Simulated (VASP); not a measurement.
# GaN (F-43m) in VASP: single point with r2SCAN

Aim: the single point of GaN with r2SCAN.

Everything below comes from runs of VASP 6.6.1. Logs are shortened: lines on timing, memory, paths and dates and some standing lists are left out, and cuts for length are marked.

### 1 The cell of the first run

The structure is cubic, space group F-43m (No. 216). Conventional cell: a = 4.566 Å, b = 4.566 Å, c = 4.566 Å, α = 90.00°, β = 90.00°, γ = 90.00°. Within 2.6 Å of Ga (site symmetry -43m) lie 4 N at 1.98 Å. N (site symmetry -43m) has 4 Ga at 1.98 Å within 2.6 Å.

### 2 Single point, r2SCAN

POSCAR reads:

```
GaN
1.0
    0.0000000000      2.2831557297      2.2831557297
    2.2831557297      0.0000000000      2.2831557297
    2.2831557297      2.2831557297      0.0000000000
Ga N
1 1
Direct
    0.0000000000      0.0000000000      0.0000000000
    0.7500000000      0.7500000000      0.7500000000
```

INCAR.step1 reads:

```
SYSTEM = GaN
  ALGO = Normal
  EDIFF = 1E-5
  ENCUT = 1460
  GGA = PE
  GGA_COMPAT = .False.
  ISMEAR = 0
  LASPH = .True.
  LCHARG = .False.
  LREAL = .False.
  LWAVE = .True.
  NBANDS = 16
  NELM = 120
  PREC = Accurate
  SIGMA = 0.01
```

INCAR.step2 reads:

```
SYSTEM = GaN
  ALGO = Normal
  EDIFF = 1E-6
  ENCUT = 1460
  GGA_COMPAT = .False.
  ISIF = 2
  ISMEAR = 0
  ISTART = 1
  LASPH = .True.
  LCHARG = .True.
  LELF = .True.
  LMIXTAU = .True.
  LREAL = .False.
  LVHAR = .True.
  LWAVE = .False.
  METAGGA = R2SCAN
  NBANDS = 16
  NELM = 120
  PREC = Accurate
  SIGMA = 0.01
```

KPOINTS reads:

```
k-points
0
Gamma
  8 8 8
  0 0 0
```

Potentials or basis: VASP PAW PBE potentials, release 64 (Ga_d, N_h).

Launch:

```
cat potpaw_PBE.64/Ga_d/POTCAR potpaw_PBE.64/N_h/POTCAR > POTCAR
cp INCAR.step1 INCAR
mpirun -np 1 vasp_std > vasp.out
cp INCAR.step2 INCAR
mpirun -np 1 vasp_std > vasp.out
```

OUTCAR:

```text
SYSTEM = GaN
   EDIFF = 1E-6
   ENCUT = 1460
   ISIF = 2
   ISMEAR = 0
   ISTART = 1
   LASPH = .True.
   LREAL = .False.
   METAGGA = R2SCAN
   NELM = 120
   PREC = Accurate

 ion  position               nearest neighbor table
   1  0.000  0.000  0.000-   2 1.98   2 1.98   2 1.98   2 1.98
   2  0.750  0.750  0.750-   1 1.98   1 1.98   1 1.98   1 1.98

  LATTYP: Found a face centered cubic cell.
 ALAT       =     4.5663114594

  Lattice vectors:

 A1 = (   0.0000000000,   2.2831557297,   2.2831557297)
 A2 = (   2.2831557297,   0.0000000000,   2.2831557297)
 A3 = (   2.2831557297,   2.2831557297,   0.0000000000)

Analysis of symmetry for initial positions (statically):
=====================================================================
 Subroutine PRICEL returns:
 Original cell was already a primitive cell.

 Routine SETGRP: Setting up the symmetry group for a
 face centered cubic supercell.

 Subroutine GETGRP returns: Found 24 space group operations
 (whereof 24 operations were pure point group operations)
 out of a pool of 48 trial point group operations.

The static configuration has the point symmetry T_d .

Analysis of symmetry for dynamics (positions and initial velocities):
=====================================================================
 Subroutine PRICEL returns:
 Original cell was already a primitive cell.

 Routine SETGRP: Setting up the symmetry group for a
 face centered cubic supercell.

 Subroutine GETGRP returns: Found 24 space group operations
 (whereof 24 operations were pure point group operations)
 out of a pool of 48 trial point group operations.

The dynamic configuration has the point symmetry T_d .

 Subroutine INISYM returns: Found 24 space group operations
 (whereof 24 operations are pure point group operations),
 and found     1 'primitive' translations

----------------------------------------------------------------------------------------

                                     Primitive cell

  volume of cell :      23.8033

  direct lattice vectors                    reciprocal lattice vectors
     0.000000000  2.283155730  2.283155730    -0.218995136  0.218995136  0.218995136
     2.283155730  0.000000000  2.283155730     0.218995136 -0.218995136  0.218995136
     2.283155730  2.283155730  0.000000000     0.218995136  0.218995136 -0.218995136

  length of vectors
     3.228869798  3.228869798  3.228869798     0.379310703  0.379310703  0.379310703

  position of ions in fractional coordinates (direct lattice)
     0.000000000  0.000000000  0.000000000
[... 74 lines left out ...]
   LSORBIT =      F    spin-orbit coupling
   LASPH  =      T    aspherical Exc in radial PAW
   ENCUT  = 1460.0 eV 107.31 Ry   10.36 a.u.  10.06 10.06 10.06*2*pi/ulx,y,z
   NELM   =    120;   NELMIN=  2; NELMDL=  0     # of ELM steps
   EDIFF  = 0.1E-05   stopping-criterion for ELM
   LREAL  =      F    real-space projection
   EDIFFG = 0.1E-04   stopping-criterion for IOM
   NSW    =      0    number of steps for IOM
   IBRION =     -1    ionic relax: 0-MD 1-quasi-New 2-CG
   NFREE  =      0    steps in history (QN), initial steepest desc. (CG)
   ISIF   =      2    stress and relaxation
   ISYM   =      2    0-nonsym 1-usesym 2-fastsym
   POTIM  = 0.5000    time-step for ionic-motion
   TEBEG  =    0.0;   TEEND  =   0.0 temperature during run
   PSTRESS=    0.0 pullay stress
   NELECT =      18.0000    total number of electrons
   NUPDOWN=      -1.0000    fix difference up-down
   EMIN   =  10.00;   EMAX   =-10.00  energy-range for DOS
   EFERMI =   0.00;   METHOD = LEGACY
   ISMEAR =     0;   SIGMA  =   0.01  broadening in eV -4-tet -1-fermi 0-gaus
   EFERMI_NEDOS =   21; number of points for ismear=-14 and -15
   IALGO  =     38    algorithm
   IMIX   =      4    mixing-type and parameters
     AMIX     =   0.40;   BMIX     =  1.00
     AMIX_MAG =   1.60;   BMIX_MAG =  1.00
  volume/ion in A,a.u.               =      11.90        80.32
  Fermi-wavevector in a.u.,A,eV,Ry     =   1.491489  2.818506 30.266707  2.224540
  Thomas-Fermi vector in A             =   2.604138
   LORBIT       =      0    0 simple, 1 ext, 2 COOP (PROOUT), +10 PAW based schemes
   METAGGA = R2SCAN    functional components
   LHFCALC =     F    Hartree Fock is set to
   AEXX    =    0.0000 exact exchange contribution
   IVDW    =     0    specifies the selected vdW correction
   LEPSILON=     F    determine dielectric tensor
   LRPA    =     F    only Hartree local field effects (RPA)
 non-spin polarized calculation
 Gauss-broadening in eV      SIGMA  =   0.01
  energy-cutoff  :     1460.00
  volume of cell :       23.80
 maximum number of plane-waves:      3042
   NGX = 21   NGY = 21   NGZ = 21

 number of electron      18.0000002 magnetization

 Free energy of the ion-electron system (eV)
  ---------------------------------------------------
  ext. energy  EPLUGINS =         0.00000000
  ---------------------------------------------------
  free energy    TOTEN  =       -21.87898204 eV

  energy without entropy =      -21.87898204  energy(sigma->0) =      -21.87898204

 E-fermi :   4.9810     XC(G=0): -12.3968

 val. band max:        4.8836564879   @ k =   0.0000   0.0000   0.0000
 cond. band min:       6.7409278968   @ k =   0.0000   0.0000   0.0000
 fundamental gap:      1.8572714088
 Fermi energy:         4.9810207859

 k-point     1 :       0.0000    0.0000    0.0000
  band No.  band energies     occupation
      1     -11.5181      2.00000
      2      -8.9254      2.00000
      3      -8.9254      2.00000
      4      -8.9254      2.00000
      5      -8.6147      2.00000
      6      -8.6147      2.00000
[... 433 lines left out ...]
      3      -8.7664      2.00000
      4      -8.6329      2.00000
      5      -8.5861      2.00000
      6      -7.2138      2.00000
[... 8 lines left out ...]
     15      24.2051      0.00000
     16      26.4455      0.00000

 [... further k-points ...]
[... 5 lines left out ...]
  --------------------------------------------------------------------------------------
  -------------------------------------------------------------------------------------
  Total       -1.0563005     -1.0563005     -1.0563005     -0.0000000      0.0000000      0.0000000
  in kB      -71.0986661    -71.0986661    -71.0986661     -0.0000000      0.0000000      0.0000000
  external PRESSURE =     -71.0986661 kB  Pullay stress =       0.0000000 kB

 VOLUME and BASIS-vectors are now :
 -----------------------------------------------------------------------------
  energy-cutoff  :     1460.00
  volume of cell :       23.80
      direct lattice vectors                 reciprocal lattice vectors
     0.000000000  2.283155730  2.283155730    -0.218995136  0.218995136  0.218995136
     2.283155730  0.000000000  2.283155730     0.218995136 -0.218995136  0.218995136
     2.283155730  2.283155730  0.000000000     0.218995136  0.218995136 -0.218995136

 POSITION                                       TOTAL-FORCE (eV/Angst)
 -----------------------------------------------------------------------------------
      0.00000      0.00000      0.00000        -0.000000     -0.000000     -0.000000
      3.42473      3.42473      3.42473         0.000000      0.000000      0.000000
 -----------------------------------------------------------------------------------
    total drift:                                0.000000      0.000000      0.000000

  FREE ENERGIE OF THE ION-ELECTRON SYSTEM (eV)
  ---------------------------------------------------
  free  energy   TOTEN  =       -21.8789820414 eV

  energy  without entropy=      -21.8789820414  energy(sigma->0) =      -21.87898204
```

Wall time 2 min (1 thread of AMD EPYC 9R45 (Zen 5), shared host); peak memory 0.26 GiB.

Results:

```yaml
Free_energy: -21.8790 eV
Pressure: -7.1 GPa
Band_gap_on_the_k_mesh: 1.86 eV
```

Caveat: the cell stands under tension; the PAW data sets were made with another functional, which shifts forces and pressure a little.
